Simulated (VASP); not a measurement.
# LiSi2Ru2 (I4/mmm) in VASP: single point with PBE

Aim: the single point of LiSi2Ru2 with PBE.

Everything below comes from runs of VASP 6.6.1. Logs are shortened: lines on timing, memory, paths and dates and some standing lists are left out, and cuts for length are marked.

## (1) The cell of the first run

The structure is tetragonal, space group I4/mmm (No. 139). The conventional cell has a = 3.940 Å, b = 3.940 Å, c = 9.005 Å, α = 90.00°, β = 90.00°, γ = 90.00°. Within 4.0 Å of Li (site symmetry 4/mmm) lie 8 Ru at 2.99 Å and 10 Si at 3.00 to 3.38 Å and 4 Li at 3.94 Å. Within 3.1 Å of Si (site symmetry 4mm) lie 1 Si at 2.25 Å and 4 Ru at 2.27 Å and 4 Li at 3.00 Å. Ru (site symmetry -4m2) has 4 Si at 2.27 Å and 4 Ru at 2.79 Å and 4 Li at 2.99 Å within 3.0 Å.

## (2) Single point, PBE

INCAR

```
SYSTEM = LiSi2Ru2
  PREC = Accurate
  ENCUT = 750
  EDIFF = 1E-6
  ISMEAR = -1
  SIGMA = 0.1
  LREAL = .FALSE.
  LASPH = .TRUE.
  NELM = 120
  ALGO = Normal
  ISIF = 2
  LWAVE = .FALSE.
  LCHARG = .TRUE.
  GGA = PE
  LELF = .TRUE.
  LVHAR = .TRUE.
  NBANDS = 28
  GGA_COMPAT = .FALSE.
```

KPOINTS

```
Automatic mesh
0
G
  9 9 9
  0 0 0
```

POSCAR

```
LiSi2Ru2
1.0
    0.0000000000      3.9397420000      0.0000000000
    3.9397420000      0.0000000000      0.0000000000
    1.9698710000      1.9698710000     -4.5026430000
Li Si Ru
1 2 2
Direct
    0.0000000000      0.0000000000      0.0000000000
    0.3750000000      0.3750000000      0.2500000000
    0.6250000000      0.6250000000      0.7500000000
    0.7500000000      0.2500000000      0.5000000000
    0.2500000000      0.7500000000      0.5000000000
```

Potentials or basis: VASP PAW PBE potentials, release 64 (Li_sv, Si, Ru_pv).

Run with:

```sh
> cat potpaw_PBE.64/Li_sv/POTCAR potpaw_PBE.64/Si/POTCAR potpaw_PBE.64/Ru_pv/POTCAR > POTCAR
> mpirun -np 1 vasp_std > vasp.out
```

OUTCAR:

```text
SYSTEM = LiSi2Ru2
   PREC = Accurate
   ENCUT = 750
   EDIFF = 1E-6
   ISMEAR = -1
   LREAL = .FALSE.
   LASPH = .TRUE.
   NELM = 120
   ISIF = 2
   GGA = PE

 ion  position               nearest neighbor table
   1  0.000  0.000  0.000-
   2  0.375  0.375  0.250-   3 2.25   5 2.27   4 2.27   5 2.27   4 2.27
   3  0.625  0.625  0.750-   2 2.25   4 2.27   5 2.27   4 2.27   5 2.27
   4  0.750  0.250  0.500-   2 2.27   2 2.27   3 2.27   3 2.27   5 2.79   5 2.79   5 2.79   5 2.79

   5  0.250  0.750  0.500-   2 2.27   2 2.27   3 2.27   3 2.27   4 2.79   4 2.79   4 2.79   4 2.79

  LATTYP: Found a body centered tetragonal cell.
 ALAT       =     3.9397420000
 C/A-ratio  =     2.2857552601

  Lattice vectors:

 A1 = (  -1.9698710000,   1.9698710000,   4.5026430000)
 A2 = (   1.9698710000,  -1.9698710000,   4.5026430000)
 A3 = (   1.9698710000,   1.9698710000,  -4.5026430000)

Analysis of symmetry for initial positions (statically):
=====================================================================
 Subroutine PRICEL returns:
 Original cell was already a primitive cell.

 Routine SETGRP: Setting up the symmetry group for a
 body centered tetragonal supercell.

 Subroutine GETGRP returns: Found 16 space group operations
 (whereof 16 operations were pure point group operations)
 out of a pool of 16 trial point group operations.

The static configuration has the point symmetry D_4h.

Analysis of symmetry for dynamics (positions and initial velocities):
=====================================================================
 Subroutine PRICEL returns:
 Original cell was already a primitive cell.

 Routine SETGRP: Setting up the symmetry group for a
 body centered tetragonal supercell.

 Subroutine GETGRP returns: Found 16 space group operations
 (whereof 16 operations were pure point group operations)
 out of a pool of 16 trial point group operations.

The dynamic configuration has the point symmetry D_4h.

 Subroutine INISYM returns: Found 16 space group operations
 (whereof 16 operations are pure point group operations),
 and found     1 'primitive' translations

----------------------------------------------------------------------------------------

                                     Primitive cell

  volume of cell :      69.8881

  direct lattice vectors                    reciprocal lattice vectors
     0.000000000  3.939742000  0.000000000     0.000000000  0.253823728  0.111045890
[... 88 lines left out ...]
   LSORBIT =      F    spin-orbit coupling
   LASPH  =      T    aspherical Exc in radial PAW
   ENCUT  =  750.0 eV  55.12 Ry    7.42 a.u.   8.80  8.80 11.82*2*pi/ulx,y,z
   NELM   =    120;   NELMIN=  2; NELMDL= -5     # of ELM steps
   EDIFF  = 0.1E-05   stopping-criterion for ELM
   LREAL  =      F    real-space projection
   EDIFFG = 0.1E-04   stopping-criterion for IOM
   NSW    =      0    number of steps for IOM
   IBRION =     -1    ionic relax: 0-MD 1-quasi-New 2-CG
   NFREE  =      0    steps in history (QN), initial steepest desc. (CG)
   ISIF   =      2    stress and relaxation
   ISYM   =      2    0-nonsym 1-usesym 2-fastsym
   POTIM  = 0.5000    time-step for ionic-motion
   TEBEG  =    0.0;   TEEND  =   0.0 temperature during run
   PSTRESS=    0.0 pullay stress
   NELECT =      39.0000    total number of electrons
   NUPDOWN=      -1.0000    fix difference up-down
   EMIN   =  10.00;   EMAX   =-10.00  energy-range for DOS
   EFERMI =   0.00;   METHOD = LEGACY
   ISMEAR =    -1;   SIGMA  =   0.10  broadening in eV -4-tet -1-fermi 0-gaus
   EFERMI_NEDOS =   21; number of points for ismear=-14 and -15
   IALGO  =     38    algorithm
   IMIX   =      4    mixing-type and parameters
     AMIX     =   0.40;   BMIX     =  1.00
     AMIX_MAG =   1.60;   BMIX_MAG =  1.00
  volume/ion in A,a.u.               =      13.98        94.33
  Fermi-wavevector in a.u.,A,eV,Ry     =   1.347810  2.546992 24.716232  1.816592
  Thomas-Fermi vector in A             =   2.475530
   LORBIT       =      0    0 simple, 1 ext, 2 COOP (PROOUT), +10 PAW based schemes
   GGA     = PE    functional components
   LHFCALC =     F    Hartree Fock is set to
   AEXX    =    0.0000 exact exchange contribution
   IVDW    =     0    specifies the selected vdW correction
   LEPSILON=     F    determine dielectric tensor
   LRPA    =     F    only Hartree local field effects (RPA)
 non-spin polarized calculation
  energy-cutoff  :      750.00
  volume of cell :       69.89
 maximum number of plane-waves:      3280
   NGX = 17   NGY = 17   NGZ = 23

 number of electron      39.0000001 magnetization

 Free energy of the ion-electron system (eV)
  ---------------------------------------------------
  ext. energy  EPLUGINS =         0.00000000
  ---------------------------------------------------
  free energy    TOTEN  =       -32.54903545 eV

  energy without entropy =      -32.45448727  energy(sigma->0) =      -32.50176136

 E-fermi :   8.4194     XC(G=0): -11.4695

 val. band max:        8.4161394627   @ k =   0.2222   0.0000  -0.0000
 cond. band min:       8.4298080231   @ k =  -0.1111  -0.2222   0.1111
 fundamental gap:      0.0136685604
 Fermi energy:         8.4194361599

 k-point     1 :       0.0000    0.0000    0.0000
  band No.  band energies     occupation
      1     -37.0906      2.00000
      2     -33.7319      2.00000
      3     -33.7319      2.00000
      4     -33.3538      2.00000
      5     -33.3538      2.00000
      6     -33.3495      2.00000
[... 733 lines left out ...]
     27      16.3325      0.00000
     28      17.2919      0.00000

 [... further k-points ...]
[... 5 lines left out ...]
  --------------------------------------------------------------------------------------
  -------------------------------------------------------------------------------------
  Total       10.3917304     10.3917304     10.3777091      0.0000000      0.0000000     -0.0000000
  in kB      238.2294097    238.2294097    237.9079722      0.0000000      0.0000000     -0.0000000
  external PRESSURE =     238.1222639 kB  Pullay stress =       0.0000000 kB

 VOLUME and BASIS-vectors are now :
 -----------------------------------------------------------------------------
  energy-cutoff  :      750.00
  volume of cell :       69.89
      direct lattice vectors                 reciprocal lattice vectors
     0.000000000  3.939742000  0.000000000     0.000000000  0.253823728  0.111045890
     3.939742000  0.000000000  0.000000000     0.253823728  0.000000000  0.111045890
     1.969871000  1.969871000 -4.502643000     0.000000000  0.000000000 -0.222091780

 POSITION                                       TOTAL-FORCE (eV/Angst)
 -----------------------------------------------------------------------------------
      0.00000      0.00000      0.00000        -0.000000      0.000000     -0.000000
      1.96987      1.96987     -1.12566        -0.000000     -0.000000      0.816190
      3.93974      3.93974     -3.37698         0.000000      0.000000     -0.816190
      1.96987      3.93974     -2.25132        -0.000000     -0.000000     -0.000000
      3.93974      1.96987     -2.25132         0.000000      0.000000     -0.000000
 -----------------------------------------------------------------------------------
    total drift:                                0.000000      0.000000      0.000000

  FREE ENERGIE OF THE ION-ELECTRON SYSTEM (eV)
  ---------------------------------------------------
  free  energy   TOTEN  =       -32.5490354514 eV

  energy  without entropy=      -32.4544872670  energy(sigma->0) =      -32.50176136
```

OSZICAR:

```text
N       E                     dE             d eps       ncg     rms          rms(c)
DAV:   1     0.414468730689E+03    0.41447E+03   -0.25408E+04  4200   0.181E+03
DAV:   2    -0.192250299544E+02   -0.43369E+03   -0.42277E+03  4420   0.454E+02
DAV:   3    -0.335372611807E+02   -0.14312E+02   -0.14099E+02  5604   0.801E+01
DAV:   4    -0.341564495304E+02   -0.61919E+00   -0.61485E+00  6404   0.118E+01
DAV:   5    -0.341635513320E+02   -0.71018E-02   -0.70997E-02  5228   0.134E+00    0.234E+01
DAV:   6    -0.330161699420E+02    0.11474E+01   -0.89185E+00  4696   0.208E+01    0.562E+00
DAV:   7    -0.326393990409E+02    0.37677E+00   -0.26118E+00  4692   0.104E+01    0.615E+00
DAV:   8    -0.325503478050E+02    0.89051E-01   -0.24650E-01  4888   0.365E+00    0.993E-01
DAV:   9    -0.325493510729E+02    0.99673E-03   -0.17161E-02  5372   0.685E-01    0.285E-01
DAV:  10    -0.325490397462E+02    0.31133E-03   -0.23812E-03  5020   0.282E-01    0.123E-01
DAV:  11    -0.325490287495E+02    0.10997E-04   -0.21036E-04  4876   0.924E-02    0.507E-02
DAV:  12    -0.325490372543E+02   -0.85048E-05   -0.28460E-05  4840   0.317E-02    0.162E-02
DAV:  13    -0.325490355728E+02    0.16815E-05   -0.50356E-06  4760   0.136E-02    0.602E-03
DAV:  14    -0.325490354514E+02    0.12144E-06   -0.31435E-07  2784   0.283E-03
   1 F= -.32549035E+02 E0= -.32501761E+02  d E =-.945482E-01
```

Wall time 4.3 min (1 thread of Intel Xeon 8481C, shared host); peak memory 0.39 GiB.

Results:

```
Free energy            : -32.5490 eV
Pressure               : 23.8 GPa
Largest force          : 0.816 eV/Å
Band gap on the k mesh : zero (an odd number of electrons rules out a gap without spin polarisation)
```

Forces on the atoms (eV/Å):
```
Li   0.000  0.000  0.000
Si   0.000  0.000  0.816
Si   0.000  0.000 -0.816
Ru   0.000  0.000  0.000
Ru   0.000  0.000  0.000
```

Caveat: the cell stands under pressure.
